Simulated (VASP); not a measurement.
# TiO2 (P3_121) in VASP: notebook, part 2 of 2

VASP 6.6.1. The steps go on from the part before.

**3. Single point, revPBE+D3(BJ)**

This run uses another cell than the first one, of 16.34 Å³/atom.

Input file INCAR:

```
ALGO = Normal ; EDIFF = 1E-6
ENCUT = 600 ; GGA = RE
GGA_COMPAT = F ; ISIF = 2
ISMEAR = -1 ; IVDW = 12
LASPH = T ; LCHARG = F
LREAL = F ; LWAVE = F
NBANDS = 46 ; NELM = 120
PREC = Accurate ; SIGMA = 0.05
```

Input file KPOINTS:

```
k-points
0
Gamma
  6 6 5
```

Input file POSCAR:

```
TiO2
1.0
    5.3711531986      0.0000000000      0.0000000000
   -2.6855765993      4.6515551176      0.0000000000
    0.0000000000      0.0000000000      5.8855098525
Ti O
3 6
Direct
    0.4476603680      0.0000000000      0.3333333333
    0.0000000000      0.4476603680      0.6666666667
    0.5523396320      0.5523396320      0.0000000000
    0.5928265399      0.8923237853      0.0972998225
    0.7005027546      0.1076762147      0.5693668442
    0.2994972454      0.4071734601      0.7639664892
    0.8923237853      0.5928265399      0.9027001775
    0.1076762147      0.7005027546      0.4306331558
    0.4071734601      0.2994972454      0.2360335108
```

Potentials or basis: VASP PAW PBE potentials, release 64 (Ti_sv, O).

Launch:

```
> cat potpaw_PBE.64/Ti_sv/POTCAR potpaw_PBE.64/O/POTCAR > POTCAR
> mpirun -np 1 vasp_std > vasp.out
```

OUTCAR:

```text
EDIFF = 1E-6
   ENCUT = 600
   GGA = RE
   ISIF = 2
   ISMEAR = -1
   IVDW = 12
   LASPH = T
   LREAL = F
   NELM = 120
   PREC = Accurate
 IVDW          = 12

 ion  position               nearest neighbor table
   1  0.448  0.000  0.333-   9 1.82   8 1.82   4 1.82   5 1.82
   2  0.000  0.448  0.667-   5 1.82   6 1.82   7 1.82   8 1.82
   3  0.552  0.552  0.000-   4 1.82   7 1.82   9 1.82   6 1.82
   4  0.593  0.892  0.097-   3 1.82   1 1.82
   5  0.701  0.108  0.569-   2 1.82   1 1.82
   6  0.299  0.407  0.764-   2 1.82   3 1.82
   7  0.892  0.593  0.903-   3 1.82   2 1.82
   8  0.108  0.701  0.431-   1 1.82   2 1.82
   9  0.407  0.299  0.236-   1 1.82   3 1.82

  LATTYP: Found a hexagonal cell.
 ALAT       =     5.3711531986
 C/A-ratio  =     1.0957627971

  Lattice vectors:

 A1 = (   5.3711531986,   0.0000000000,   0.0000000000)
 A2 = (  -2.6855765993,   4.6515551176,   0.0000000000)
[... 195 lines left out ...]
 cond. band min:       3.4784889363   @ k =   0.0000   0.0000   0.4000
 fundamental gap:      3.6151543872
 Fermi energy:         1.0210534059

 k-point     1 :       0.0000    0.0000    0.0000
  band No.  band energies     occupation
      1     -55.5718      2.00000
      2     -55.5547      2.00000
      3     -55.5547      2.00000
      4     -31.9654      2.00000
      5     -31.9387      2.00000
      6     -31.9387      2.00000
[... 1165 lines left out ...]
     45       5.5214      0.00000
     46       6.3021      0.00000

 [... further k-points ...]

------------------------ aborting loop because EDIFF is reached ----------------------------------------

 Edisp (eV)   -2.64823

 E8    (eV) :    -1.7531

  FORCE on cell =-STRESS in cart. coord.  units (eV):
  Direction    XX          YY          ZZ          XY          YZ          ZX
  --------------------------------------------------------------------------------------
  -------------------------------------------------------------------------------------
  Total       0.20559     0.20559     0.21445     0.00000    -0.00000     0.00000
  in kB       2.24010     2.24010     2.33661     0.00000    -0.00000     0.00000
  external pressure =        2.27 kB  Pullay stress =        0.00 kB

 VOLUME and BASIS-vectors are now :
 -----------------------------------------------------------------------------
  energy-cutoff  :      600.00
  volume of cell :      147.04
      direct lattice vectors                 reciprocal lattice vectors
     5.371153199  0.000000000  0.000000000     0.186179757  0.107490933  0.000000000
    -2.685576599  4.651555118  0.000000000     0.000000000  0.214981866  0.000000000
     0.000000000  0.000000000  5.885509853     0.000000000  0.000000000  0.169908814

 POSITION                                       TOTAL-FORCE (eV/Angst)
 -----------------------------------------------------------------------------------
      2.40445      0.00000      1.96184        -0.008027      0.000000      0.000000
     -1.20223      2.08232      3.92367         0.004014     -0.006952      0.000000
      1.48335      2.56924      0.00000         0.004014      0.006952      0.000000
      0.78776      4.15069      0.57266         0.010879      0.035873     -0.023059
      3.47333      0.50086      3.35101         0.010879     -0.035873      0.023059
      0.51515      1.89399      4.49633         0.025627     -0.027358     -0.023059
      3.20073      2.75757      5.31285         0.025627      0.027358      0.023059
     -1.30291      3.25843      2.53450        -0.036506     -0.008515     -0.023059
      1.38267      1.39313      1.38918        -0.036506      0.008515      0.023059
 -----------------------------------------------------------------------------------
    total drift:                                0.000002      0.000002     -0.000000

  FREE ENERGIE OF THE ION-ELECTRON SYSTEM (eV)
  ---------------------------------------------------
  free  energy   TOTEN  =       -80.2834791384 eV

  energy  without entropy=      -80.2834791384  energy(sigma->0) =      -80.28347914
```

OSZICAR:

```text
N       E                     dE             d eps       ncg     rms          rms(c)
DAV:   1     0.112080777995E+04    0.11208E+04   -0.39433E+04  2516   0.188E+03
DAV:   2     0.108982323394E+03   -0.10118E+04   -0.96634E+03  2680   0.555E+02
DAV:   3    -0.859249586528E+02   -0.19491E+03   -0.19275E+03  3360   0.222E+02
DAV:   4    -0.100710664524E+03   -0.14786E+02   -0.14762E+02  3880   0.617E+01
DAV:   5    -0.101662627967E+03   -0.95196E+00   -0.95158E+00  3724   0.121E+01    0.425E+01
DAV:   6    -0.782462029523E+02    0.23416E+02   -0.17624E+02  3904   0.996E+01    0.174E+01
DAV:   7    -0.778110661923E+02    0.43514E+00   -0.42146E+01  3632   0.407E+01    0.121E+01
DAV:   8    -0.775810520856E+02    0.23001E+00   -0.39542E+00  3300   0.166E+01    0.346E+00
DAV:   9    -0.776350116235E+02   -0.53960E-01   -0.60723E-01  3894   0.474E+00    0.156E+00
DAV:  10    -0.776367763492E+02   -0.17647E-02   -0.20067E-01  3414   0.380E+00    0.654E-01
DAV:  11    -0.776344991838E+02    0.22772E-02   -0.27194E-02  3394   0.144E+00    0.143E-01
DAV:  12    -0.776352943435E+02   -0.79516E-03   -0.30833E-03  3300   0.378E-01    0.116E-01
DAV:  13    -0.776352275577E+02    0.66786E-04   -0.58778E-04  3292   0.191E-01    0.127E-02
DAV:  14    -0.776352426884E+02   -0.15131E-04   -0.31124E-05  3542   0.318E-02    0.799E-03
DAV:  15    -0.776352483666E+02   -0.56783E-05   -0.11879E-05  2616   0.232E-02    0.179E-03
DAV:  16    -0.776352482512E+02    0.11545E-06   -0.94411E-07  1726   0.671E-03
   1 F= -.80283479E+02 E0= -.80283479E+02  d E =-.227852E-10
```

It took 9.9 min on 1 thread of AMD EPYC 9755, shared host; peak memory 0.36 GiB.

Results:

```yaml
Free_energy: -80.2835 eV
Pressure: 0.2 GPa
Largest_force: 0.044 eV/Å
Band_gap_on_the_k_mesh: 3.62 eV (least direct gap 3.72 eV)
Dispersion_energy_per_atom: -0.294 eV
```

Forces on the atoms (eV/Å):
```
Ti  -0.008  0.000  0.000
Ti   0.004 -0.007  0.000
Ti   0.004  0.007  0.000
O    0.011  0.036 -0.023
O    0.011 -0.036  0.023
O    0.026 -0.027 -0.023
O    0.026  0.027  0.023
O   -0.037 -0.009 -0.023
O   -0.037  0.009  0.023
```

Levels at points of the mesh, in eV from the valence-band top:
```tsv
k point	band 33	band 34	band 35	band 36	band 37	band 38	band 39	band 40
(0.00, 0.00, 0.00)	-0.77	-0.55	-0.31	-0.31	3.79	4.17	4.17	4.42
(0.50, 0.00, 0.00)	-0.69	-0.65	-0.30	0.00	3.83	3.89	4.12	4.72
```

Caveat: the PAW data sets were made with another functional, which shifts forces and pressure a little.

**4. Single point, PBE**

This run uses another cell than the first one, of 9.93 Å³/atom.

Input file INCAR:

```
SYSTEM = TiO2
ALGO = Normal
EDIFF = 1E-6
ENCUT = 600
GGA = PE
GGA_COMPAT = .FALSE.
ISIF = 2
ISMEAR = -1
LASPH = .TRUE.
LCHARG = .FALSE.
LREAL = .FALSE.
LWAVE = .FALSE.
NBANDS = 46
NELM = 120
PREC = Accurate
SIGMA = 0.05
```

Input file KPOINTS:

```
k-points
0
G
  5 5 4
  0 0 0
```

Input file POSCAR:

```
TiO2
1.0
    4.4078156495      0.0000000000      0.0000000000
   -2.2039078248      3.8172803277      0.0000000000
    0.0000000000      0.0000000000      5.3125419687
Ti O
3 6
Direct
    0.3852805500      0.0000000000      0.3333333333
    0.0000000000      0.3852805500      0.6666666667
    0.6147194500      0.6147194500      0.0000000000
    0.6816972240      1.0490445196      0.0743762945
    0.6326527044     -0.0490445196      0.5922903722
    0.3673472956      0.3183027760      0.7410429611
    1.0490445196      0.6816972240      0.9256237055
   -0.0490445196      0.6326527044      0.4077096278
    0.3183027760      0.3673472956      0.2589570389
```

Potentials or basis: VASP PAW PBE potentials, release 64 (Ti_sv, O).

Launch:

```
> cat potpaw_PBE.64/Ti_sv/POTCAR potpaw_PBE.64/O/POTCAR > POTCAR
> mpirun -np 1 vasp_std > vasp.out
```

OUTCAR:

```text
SYSTEM = TiO2
   EDIFF = 1E-6
   ENCUT = 600
   GGA = PE
   ISIF = 2
   ISMEAR = -1
   LASPH = .TRUE.
   LREAL = .FALSE.
   NELM = 120
   PREC = Accurate

 ion  position               nearest neighbor table
   1  0.385  0.000  0.333-   9 1.83   8 1.83   4 1.83   5 1.83
   2  0.000  0.385  0.667-   6 1.83   5 1.83   7 1.83   8 1.83
   3  0.615  0.615  0.000-   7 1.83   4 1.83   9 1.83   6 1.83
   4  0.682  0.049  0.074-   3 1.83   1 1.83
   5  0.633  0.951  0.592-   2 1.83   1 1.83
   6  0.367  0.318  0.741-   2 1.83   3 1.83
   7  0.049  0.682  0.926-   3 1.83   2 1.83
[... 1041 lines left out ...]
  Total       11.5642406     11.5642406     11.4512570     -0.0000000      0.0000000      0.0000000
  in kB      207.2754430    207.2754430    205.2503447     -0.0000000      0.0000000      0.0000000
  external PRESSURE =     206.6004103 kB  Pullay stress =       0.0000000 kB

 VOLUME and BASIS-vectors are now :
 -----------------------------------------------------------------------------
  energy-cutoff  :      600.00
  volume of cell :       89.39
      direct lattice vectors                 reciprocal lattice vectors
     4.407815649  0.000000000  0.000000000     0.226869742  0.130983307  0.000000000
    -2.203907825  3.817280328  0.000000000     0.000000000  0.261966613  0.000000000
     0.000000000  0.000000000  5.312541969     0.000000000  0.000000000  0.188233807

 POSITION                                       TOTAL-FORCE (eV/Angst)
 -----------------------------------------------------------------------------------
      1.69825      0.00000      1.77085        -0.011934      0.000000      0.000000
     -0.84912      1.47072      3.54169         0.005967     -0.010335      0.000000
      1.35479      2.34656      0.00000         0.005967      0.010335      0.000000
      2.89671      0.18722      0.39513         0.022788      0.083191     -0.045732
      0.69280      3.63006      3.14657         0.022788     -0.083191      0.045732
      0.91769      1.21505      3.93682         0.060651     -0.061331     -0.045732
     -1.28622      2.60223      4.91741         0.060651      0.061331      0.045732
      2.79733      2.41501      2.16597        -0.083440     -0.021860     -0.045732
      0.59342      1.40227      1.37572        -0.083440      0.021860      0.045732
 -----------------------------------------------------------------------------------
    total drift:                                0.000004      0.000006     -0.000000

  FREE ENERGIE OF THE ION-ELECTRON SYSTEM (eV)
  ---------------------------------------------------
  free  energy   TOTEN  =       -77.0583054283 eV

  energy  without entropy=      -77.0583054283  energy(sigma->0) =      -77.05830543
```

OSZICAR:

```text
N       E                     dE             d eps       ncg     rms          rms(c)
DAV:   1     0.117321986797E+04    0.11732E+04   -0.39898E+04  1572   0.209E+03
DAV:   2     0.125291792679E+03   -0.10479E+04   -0.99927E+03  1594   0.620E+02
DAV:   3    -0.854307886674E+02   -0.21072E+03   -0.20487E+03  2142   0.238E+02
DAV:   4    -0.100500076479E+03   -0.15069E+02   -0.15023E+02  2272   0.677E+01
DAV:   5    -0.101188402936E+03   -0.68833E+00   -0.68790E+00  2388   0.122E+01    0.426E+01
DAV:   6    -0.782886357285E+02    0.22900E+02   -0.15473E+02  2304   0.101E+02    0.170E+01
DAV:   7    -0.774466090260E+02    0.84203E+00   -0.37134E+01  2234   0.412E+01    0.126E+01
DAV:   8    -0.771351829898E+02    0.31143E+00   -0.50580E+00  2110   0.190E+01    0.377E+00
DAV:   9    -0.770625721895E+02    0.72611E-01   -0.93833E-01  2388   0.663E+00    0.151E+00
DAV:  10    -0.770604656538E+02    0.21065E-02   -0.19683E-01  2096   0.389E+00    0.717E-01
DAV:  11    -0.770582683069E+02    0.21973E-02   -0.35006E-02  2016   0.168E+00    0.145E-01
DAV:  12    -0.770583452635E+02   -0.76957E-04   -0.16825E-03  2148   0.262E-01    0.560E-02
DAV:  13    -0.770583044749E+02    0.40789E-04   -0.38332E-04  2120   0.104E-01    0.133E-02
DAV:  14    -0.770583061676E+02   -0.16926E-05   -0.40012E-05  2162   0.499E-02    0.141E-02
DAV:  15    -0.770583062187E+02   -0.51114E-07   -0.19522E-05  2136   0.324E-02    0.770E-03
DAV:  16    -0.770583054283E+02    0.79034E-06   -0.59793E-06  1792   0.199E-02
   1 F= -.77058305E+02 E0= -.77058305E+02  d E =-.808076E-11
```

stdout:

```text
POSCAR found type information on POSCAR TiO
 POSCAR found :  2 types and       9 ions
 scaLAPACK will be used
 LDA part: xc-table for (Slater+PW92), standard interpolation
 POSCAR, INCAR and KPOINTS ok, starting setup
 FFT: planning ... GRIDC
 FFT: planning ... GRID_SOFT
 FFT: planning ... GRID
 WAVECAR not read
 entering main loop
```

It took 3 min on 1 thread of Oxide Virtual Turin-like, shared host; peak memory 0.21 GiB.

Results:

- Free energy: -77.0583 eV
- Pressure: 20.7 GPa
- Largest force: 0.098 eV/Å
- Band gap on the k mesh: 2.47 eV (least direct gap 2.54 eV)

Forces in eV/Å, atoms in the order of the input:
```
Ti  -0.012  0.000  0.000
Ti   0.006 -0.010  0.000
Ti   0.006  0.010  0.000
O    0.023  0.083 -0.046
O    0.023 -0.083  0.046
O    0.061 -0.061 -0.046
O    0.061  0.061  0.046
O   -0.083 -0.022 -0.046
O   -0.083  0.022  0.046
```

Stress tensor (GPa, compression positive):
```
20.73  0.00  0.00
 0.00 20.73  0.00
 0.00  0.00 20.53
```

Caveat: the cell stands under pressure.

**5. Summary**

| task | level | U | cell | k mesh | gap on the mesh (eV) | pressure (GPa) | largest force (eV/Å) |
| --- | --- | --- | --- | --- | --- | --- | --- |
| relaxation of cell and atoms | PBE+U | Ti d U = 3.0 eV | relaxed from a = 5.582, b = 5.582, c = 6.082 Å, angles 90.0, 90.0, 120.0°, 9 atoms, atomic positions A | 6 × 6 × 5 | 3.65 | 0.0 | 0.01 |
| single point | revPBE+D3(BJ) | - | a = 5.371, b = 5.371, c = 5.886 Å, angles 90.0, 90.0, 120.0°, 9 atoms, atomic positions B | 6 × 6 × 5 | 3.62 | 0.2 | 0.04 |
| single point | PBE | - | a = 4.408, b = 4.408, c = 5.313 Å, angles 90.0, 90.0, 120.0°, 9 atoms, atomic positions C | 5 × 5 × 4 | 2.47 | 20.7 | 0.10 |

Alike in all rows: potentials or basis VASP PAW PBE potentials, release 64 (Ti_sv, O); no spin polarisation; cutoff (eV) 600; smearing fermi-dirac 0.05 eV.

Caveats: the PAW data sets were made with another functional, which shifts forces and pressure a little (at least some runs); the cell stands under pressure (at least some runs).

Total energies depend on the potentials used, so only differences within one code and one set of settings carry meaning.
